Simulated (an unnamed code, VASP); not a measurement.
**One calculation of AlRu, two programs**

POSCAR

```
AlRu
1.0
    2.8067570265      0.0000000000      0.0000000000
    0.0000000000      2.8067570265      0.0000000000
    0.0000000000      0.0000000000      3.3681084318
Al Ru
1 1
Direct
    0.0000000000      0.0000000000      0.0000000000
    0.5000000000      0.5000000000      0.5000000000
```

The input INCAR.step1:

```
SYSTEM = AlRu
ALGO = Normal ; EDIFF = 1E-4
ENCUT = 520 ; GGA = PE
ISMEAR = 0 ; LASPH = .True.
LCHARG = .False. ; LREAL = .False.
LWAVE = .True. ; NBANDS = 16
NELM = 100 ; PREC = Accurate
SIGMA = 0.15
```

INCAR.step2

```
SYSTEM = AlRu
ALGO = Normal ; EDIFF = 1E-7
ENCUT = 520 ; ISIF = 2
ISMEAR = 0 ; ISTART = 1
LASPH = .True. ; LCHARG = .False.
LMIXTAU = .True. ; LREAL = .False.
LWAVE = .False. ; METAGGA = R2SCAN
NBANDS = 16 ; NELM = 100
PREC = Accurate ; SIGMA = 0.15
```

File KPOINTS:

```
k-points
0
Gamma
  22 22 22
  0 0 0
```

Input for the unnamed code:

```yaml
crystal:
  lattice:
    - [2.8067570265, 0.0, 0.0]
    - [0.0, 2.8067570265, 0.0]
    - [0.0, 0.0, 3.3681084318]
  atoms:
    - { symbol: Al, position: [0.0, 0.0, 0.0] }
    - { symbol: Ru, position: [0.5, 0.5, 0.5] }
basis:
  ecutwfc: 500
kpoints:
  mp_grid: { grid: [22, 22, 22] }
hamiltonian:
  xc: r2scan
scf:
  occupations: { method: gaussian, width: 0.15 }
output:
  forces: true
  stress: true
  eigenvalues: true
```

Alike in both runs: task single point; functional r2SCAN; k mesh 22 × 22 × 22; occupations gaussian, width 0.15 eV; no spin polarisation.

```csv
,VASP,unnamed code
version,VASP 6.6.1,unnamed code
potentials or method,"VASP PAW PBE potentials, release 64 (Al, Ru_pv)","scalar-relativistic, plane waves, PAW"
plane-wave cutoff (eV),520,500
valence electrons in the cell,17,19
```

```csv
,VASP,unnamed code,unnamed code less VASP
gap on the k mesh at the Fermi level (eV),none,none,-
pressure (GPa),3.5,3.3,-0.18
"traceless stress, the component that is largest in VASP (GPa)",-20.03,-19.93,+0.098
```

VASP's potentials were made for PBE, not for r2SCAN. A gap of «none» marks a metal or a gap that the smearing closes. VASP's potentials hold 17 valence electrons a cell and the unnamed code's 19, so a difference there can come from the potentials and not from the codes.

Time and hardware:

- unnamed code: 42 s of wall time on 1 thread of an Intel Xeon at 2.7 GHz, started by `dft run input.yaml --threads 1 --pin off --max-ram 2560MiB --backend cpu --events-out ev --progress --plain --runs-dir out`.

Each run was timed once on a shared host, so it is rough. A time includes anything else that the run computed. The unnamed code was a development build.
